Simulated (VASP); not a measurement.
# Cu (P6_3/mmc) in VASP: notebook, part 3 of 4

VASP 6.6.1. The steps go on from the part before.

## Step 4: Single point, PBEsol

This run uses another cell than the first one, of 11.31 Å³/atom.

Input file INCAR:

```
PREC = Accurate
ENCUT = 600
EDIFF = 1E-6
ISMEAR = 0
SIGMA = 0.05
LREAL = False
LASPH = True
NELM = 120
ALGO = Normal
ISIF = 2
LWAVE = False
LCHARG = False
GGA = PS
NBANDS = 30
GGA_COMPAT = False
```

Input file KPOINTS:

```
regular mesh
0
Gamma
  9 9 3
```

Input file POSCAR:

```
Cu
1.0
    2.5148237372      0.0000000000      0.0000000000
   -1.2574118686      2.1779012425      0.0000000000
    0.0000000000      0.0000000000      8.2622826778
Cu
4
Direct
    0.0000000000      0.0000000000      0.0000000000
    0.3333333333      0.6666666667      0.2500000000
    0.0000000000      0.0000000000      0.5000000000
    0.6666666667      0.3333333333      0.7500000000
```

Potentials or basis: VASP PAW PBE potentials, release 64 (Cu).

The run is started by

```bash
$ cat potpaw_PBE.64/Cu/POTCAR > POTCAR
$ mpirun -np 1 vasp_std > vasp.out
```

OUTCAR:

```text
PREC = Accurate
   ENCUT = 600
   EDIFF = 1E-6
   ISMEAR = 0
   LREAL = False
   LASPH = True
   NELM = 120
   ISIF = 2
   GGA = PS

 ion  position               nearest neighbor table
   1  0.000  0.000  0.000-   2 2.52   4 2.52   4 2.52   2 2.52   4 2.52   2 2.52
   2  0.333  0.667  0.250-   1 2.52   3 2.52   1 2.52   3 2.52   1 2.52   3 2.52
   3  0.000  0.000  0.500-   2 2.52   4 2.52   4 2.52   2 2.52   4 2.52   2 2.52
   4  0.667  0.333  0.750-   1 2.52   3 2.52   1 2.52   3 2.52   1 2.52   3 2.52

  LATTYP: Found a hexagonal cell.
 ALAT       =     2.5148237372
 C/A-ratio  =     3.2854321182

  Lattice vectors:

 A1 = (   2.5148237372,   0.0000000000,   0.0000000000)
 A2 = (  -1.2574118686,   2.1779012425,   0.0000000000)
 A3 = (   0.0000000000,   0.0000000000,   8.2622826778)

Analysis of symmetry for initial positions (statically):
=====================================================================
 Subroutine PRICEL returns:
 Original cell was already a primitive cell.

 Routine SETGRP: Setting up the symmetry group for a
 hexagonal supercell.

 Subroutine GETGRP returns: Found 24 space group operations
 (whereof 12 operations were pure point group operations)
 out of a pool of 24 trial point group operations.

The static configuration has the point symmetry D_3d.
 The point group associated with its full space group is D_6h.

Analysis of symmetry for dynamics (positions and initial velocities):
=====================================================================
 Subroutine PRICEL returns:
 Original cell was already a primitive cell.

 Routine SETGRP: Setting up the symmetry group for a
 hexagonal supercell.

 Subroutine GETGRP returns: Found 24 space group operations
 (whereof 12 operations were pure point group operations)
 out of a pool of 24 trial point group operations.

The dynamic configuration has the point symmetry D_3d.
 The point group associated with its full space group is D_6h.

 Subroutine INISYM returns: Found 24 space group operations
 (whereof 12 operations are pure point group operations),
 and found     1 'primitive' translations

----------------------------------------------------------------------------------------

                                     Primitive cell

  volume of cell :      45.2528

  direct lattice vectors                    reciprocal lattice vectors
     2.514823737  0.000000000  0.000000000     0.397642183  0.229578821  0.000000000
    -1.257411869  2.177901242  0.000000000     0.000000000  0.459157642  0.000000000
     0.000000000  0.000000000  8.262282678     0.000000000  0.000000000  0.121031928

  length of vectors
     2.514823737  2.514823737  8.262282678     0.459157642  0.459157642  0.121031928

  position of ions in fractional coordinates (direct lattice)
     0.000000000  0.000000000  0.000000000
     0.333333333  0.666666667  0.250000000
     0.000000000  0.000000000  0.500000000
     0.666666667  0.333333333  0.750000000

  ion indices of the primitive-cell ions
   primitive index   ion index
                 1           1
                 2           2
                 3           3
                 4           4

----------------------------------------------------------------------------------------

 KPOINTS: regular mesh

Automatic generation of k-mesh.
 Grid dimensions read from file:
 generate k-points for:    9    9    3

 Generating k-lattice:

  Cartesian coordinates                     Fractional coordinates (reciprocal lattice)
     0.044182465  0.025508758  0.000000000     0.111111111  0.000000000  0.000000000
     0.000000000  0.051017516  0.000000000     0.000000000  0.111111111  0.000000000
     0.000000000  0.000000000  0.040343976     0.000000000  0.000000000  0.333333333

  Length of vectors
     0.051017516  0.051017516  0.040343976

  Shift w.r.t. Gamma in fractional coordinates (k-lattice)
     0.000000000  0.000000000  0.000000000

 Subroutine IBZKPT returns following result:
 ===========================================

 Found     24 irreducible k-points:

 Following reciprocal coordinates:
            Coordinates               Weight
  0.000000  0.000000  0.000000      1.000000
  0.111111  0.000000  0.000000      6.000000
  0.222222  0.000000  0.000000      6.000000
  0.333333  0.000000  0.000000      6.000000
  0.444444  0.000000  0.000000      6.000000
  0.111111  0.111111  0.000000      6.000000
[... 16 lines left out ...]
  0.333333  0.222222  0.333333     24.000000
  0.333333  0.333333  0.333333      4.000000
   k-points           NKPTS =     24   k-points in BZ     NKDIM =     24   number of bands    NBANDS=     30
   number of dos      NEDOS =    301   number of ions     NIONS =      4
   total plane-waves  NPLWV =  28000
   dimension x,y,z NGX =    20 NGY =   20 NGZ =   70
   dimension x,y,z NGXF=    40 NGYF=   40 NGZF=  140
   ions per type =               4
   NGX,Y,Z   is equivalent  to a cutoff of  13.22, 13.22, 14.08 a.u.
   NGXF,Y,Z  is equivalent  to a cutoff of  26.44, 26.44, 28.17 a.u.
 SYSTEM =  unknown system
   PREC   = accura    normal or accurate (medium, high low for compatibility)
   ISTART =      0    job   : 0-new  1-cont  2-samecut
   ICHARG =      2    charge: 1-file 2-atom 10-const
   ISPIN  =      1    spin polarized calculation?
   LNONCOLLINEAR =      F non collinear calculations
   LSORBIT =      F    spin-orbit coupling
   LASPH  =      T    aspherical Exc in radial PAW
   ENCUT  =  600.0 eV  44.10 Ry    6.64 a.u.   5.02  5.02 16.50*2*pi/ulx,y,z
   NELM   =    120;   NELMIN=  2; NELMDL= -5     # of ELM steps
   EDIFF  = 0.1E-05   stopping-criterion for ELM
   LREAL  =      F    real-space projection
   EDIFFG = 0.1E-04   stopping-criterion for IOM
   NSW    =      0    number of steps for IOM
   IBRION =     -1    ionic relax: 0-MD 1-quasi-New 2-CG
   NFREE  =      0    steps in history (QN), initial steepest desc. (CG)
   ISIF   =      2    stress and relaxation
   ISYM   =      2    0-nonsym 1-usesym 2-fastsym
   POTIM  = 0.5000    time-step for ionic-motion
   TEBEG  =    0.0;   TEEND  =   0.0 temperature during run
   PSTRESS=    0.0 pullay stress
   NELECT =      44.0000    total number of electrons
   NUPDOWN=      -1.0000    fix difference up-down
   EMIN   =  10.00;   EMAX   =-10.00  energy-range for DOS
   EFERMI =   0.00;   METHOD = LEGACY
   ISMEAR =     0;   SIGMA  =   0.05  broadening in eV -4-tet -1-fermi 0-gaus
   EFERMI_NEDOS =   21; number of points for ismear=-14 and -15
   IALGO  =     38    algorithm
   IMIX   =      4    mixing-type and parameters
     AMIX     =   0.40;   BMIX     =  1.00
     AMIX_MAG =   1.60;   BMIX_MAG =  1.00
  volume/ion in A,a.u.               =      11.31        76.35
  Fermi-wavevector in a.u.,A,eV,Ry     =   1.621849  3.064851 35.788693  2.630395
  Thomas-Fermi vector in A             =   2.715558
   LORBIT       =      0    0 simple, 1 ext, 2 COOP (PROOUT), +10 PAW based schemes
   GGA     = PS    functional components
   LHFCALC =     F    Hartree Fock is set to
   AEXX    =    0.0000 exact exchange contribution
   IVDW    =     0    specifies the selected vdW correction
   LEPSILON=     F    determine dielectric tensor
   LRPA    =     F    only Hartree local field effects (RPA)
 non-spin polarized calculation
 Gauss-broadening in eV      SIGMA  =   0.05
  energy-cutoff  :      600.00
  volume of cell :       45.25
 maximum number of plane-waves:      1536
 NGX is ok and might be reduce to    20

 number of electron      44.0000006 magnetization

 Free energy of the ion-electron system (eV)
  ---------------------------------------------------
  ext. energy  EPLUGINS =         0.00000000
  ---------------------------------------------------
  free energy    TOTEN  =       -17.22966944 eV

  energy without entropy =      -17.22641617  energy(sigma->0) =      -17.22804280

 E-fermi :   7.8925     XC(G=0): -13.1606

 val. band max:        7.8669553301   @ k =   0.4444   0.0000   0.0000
 cond. band min:       7.9357843362   @ k =   0.2222   0.2222   0.0000
 fundamental gap:      0.0688290061
 Fermi energy:         7.8925055268

 k-point     1 :       0.0000    0.0000    0.0000
  band No.  band energies     occupation
      1      -1.7787      2.00000
      2       0.3830      2.00000
      3       0.3898      2.00000
      4       2.5871      2.00000
      5       4.4885      2.00000
      6       4.5021      2.00000
[... 781 lines left out ...]
     29      15.8433      0.00000
     30      17.5138      0.00000

------------------------ aborting loop because EDIFF is reached ----------------------------------------

  FORCE on cell =-STRESS in cart. coord.  units (eV):
  Direction    XX          YY          ZZ          XY          YZ          ZX
  --------------------------------------------------------------------------------------
  -------------------------------------------------------------------------------------
  Total        0.2362306      0.2362306      0.2709590      0.0000000      0.0000000      0.0000000
  in kB        8.3637487      8.3637487      9.5933061      0.0000000      0.0000000      0.0000000
  external PRESSURE =       8.7736012 kB  Pullay stress =       0.0000000 kB

 VOLUME and BASIS-vectors are now :
 -----------------------------------------------------------------------------
  energy-cutoff  :      600.00
  volume of cell :       45.25
      direct lattice vectors                 reciprocal lattice vectors
     2.514823737  0.000000000  0.000000000     0.397642183  0.229578821  0.000000000
    -1.257411869  2.177901242  0.000000000     0.000000000  0.459157642  0.000000000
     0.000000000  0.000000000  8.262282678     0.000000000  0.000000000  0.121031928

 POSITION                                       TOTAL-FORCE (eV/Angst)
 -----------------------------------------------------------------------------------
      0.00000      0.00000      0.00000        -0.000000      0.000000      0.000000
     -0.00000      1.45193      2.06557         0.000000      0.000000     -0.000000
      0.00000      0.00000      4.13114        -0.000000      0.000000      0.000000
      1.25741      0.72597      6.19671        -0.000000      0.000000      0.000000
 -----------------------------------------------------------------------------------
    total drift:                                0.000000     -0.000000      0.000000

  FREE ENERGIE OF THE ION-ELECTRON SYSTEM (eV)
  ---------------------------------------------------
  free  energy   TOTEN  =       -17.2296694409 eV

  energy  without entropy=      -17.2264161667  energy(sigma->0) =      -17.22804280
```

stdout:

```text
POSCAR found type information on POSCAR Cu
 POSCAR found :  1 types and       4 ions
 scaLAPACK will be used
 -----------------------------------------------------------------------------
|                                                                             |
|                                                                             |
|     You enforced a specific xc type in the INCAR file but a different       |
|     I HOPE YOU KNOW WHAT YOU ARE DOING!                                     |
|                                                                             |
 -----------------------------------------------------------------------------

 LDA part: xc-table for (Slater+PW92), standard interpolation
 POSCAR, INCAR and KPOINTS ok, starting setup
 FFT: planning ... GRIDC
 FFT: planning ... GRID_SOFT
 FFT: planning ... GRID
 WAVECAR not read
 entering main loop
```

It took 45 s on 1 thread of Intel Xeon 6975P-C (Granite Rapids), shared host; peak memory 0.17 GiB.

What came out:

```
Free energy            : -17.2297 eV
Pressure               : 0.9 GPa
Band gap on the k mesh : zero (bands 22 and 23 overlap by 5.17 eV)
```

Stress tensor (GPa, compression positive):
```
0.84 0.00 0.00
0.00 0.84 0.00
0.00 0.00 0.96
```

Levels at points of the mesh, in eV from the Fermi level:
| k point | band 20 | band 21 | band 22 | band 23 | band 24 | band 25 |
| --- | --- | --- | --- | --- | --- | --- |
| (0.00, 0.00, 0.00) | -1.96 | -1.96 | -1.66 | -1.66 | -1.17 | 3.92 |

Caveat: the PAW data sets were made with another functional, which shifts forces and pressure a little.

## Step 5: Relaxation of cell and atoms, PBEsol+D3(BJ)

This run uses another cell than the first one, of 11.46 Å³/atom.

Input file INCAR:

```
  PREC = Accurate
  ENCUT = 600
  EDIFF = 1E-7
  ISMEAR = 0
  SIGMA = 0.05
  LREAL = F
  LASPH = T
  NELM = 120
  ALGO = Normal
  ISIF = 3
  LWAVE = F
  LCHARG = F
  GGA = PS
  IVDW = 12
  IBRION = 2
  NSW = 50
  EDIFFG = -0.05
  GGA_COMPAT = F
  NELMIN = 4
```

KPOINTS is that of step 4.

Input file POSCAR:

```
Cu
1.0
    2.5307640000      0.0000000000      0.0000000000
   -1.2653820000      2.1917060000      0.0000000000
    0.0000000000      0.0000000000      8.2618150000
Cu
4
Direct
    0.0000000000      0.0000000000      0.0000000000
    0.3333333333      0.6666666667      0.2500000000
    0.0000000000      0.0000000000      0.5000000000
    0.6666666667      0.3333333333      0.7500000000
```

The run is started by

```bash
$ cat potpaw_PBE.64/Cu/POTCAR > POTCAR
$ mpirun -np 1 vasp_std > vasp.out
```

Run time: 1.9 min. Hardware: 1 thread of Intel Xeon 6975P-C (Granite Rapids), shared host; peak memory 0.19 GiB.

The run converged. Its results:

| Item | Value |
| --- | --- |
| Free energy | -19.4610 eV |
| Relaxed volume | 10.85 Å³/atom |
| Relaxed cell | a = 2.483 Å, b = 2.483 Å, c = 8.131 Å, α = 90.00°, β = 90.00°, γ = 120.00° |
| Space group after relaxing (to 0.1 Å) | P6_3/mmc (No. 194) |
| Energy gained by relaxing | 17.8 meV/atom |
| Ionic steps | 3 |
| Pressure after relaxing | -0.1 GPa |
| Band gap on the k mesh | zero (bands 22 and 23 overlap by 5.29 eV) |
| Dispersion energy per atom | -0.571 eV |

Stress tensor (GPa, compression positive):
```
-0.27  0.00  0.00
 0.00 -0.27  0.00
 0.00  0.00  0.38
```

Step by step:
```csv
step,energy change (eV),largest force (eV/Å),pressure (GPa),volume (Å³)
1,0.0000,0.0000,-8.71,45.83
2,-0.0338,0.0000,7.78,41.82
3,-0.0710,0.0000,-0.05,43.41
```

Final structure:
```
Cu
1.0
     2.48277    0.00000    0.00000
    -1.24139    2.15015    0.00000
     0.00000    0.00000    8.13119
Cu
4
Cartesian
  0.0000 0.0000 0.0000
  0.0000 1.4334 2.0328
  0.0000 0.0000 4.0656
  1.2414 0.7167 6.0984
```

Levels at points of the mesh, in eV from the Fermi level:
```
           k point  band 19  band 20  band 21  band 22  band 23  band 24  band 25  band 26
(0.00, 0.00, 0.00)    -2.23    -2.04    -2.04    -1.72    -1.72    -1.29     4.17    13.10
```

Caveat: the PAW data sets were made with another functional, which shifts forces and pressure a little.

(Part 3 of 4 ends here.)

The gap in the log of VASP goes by the Fermi energy; the results here count the filled bands.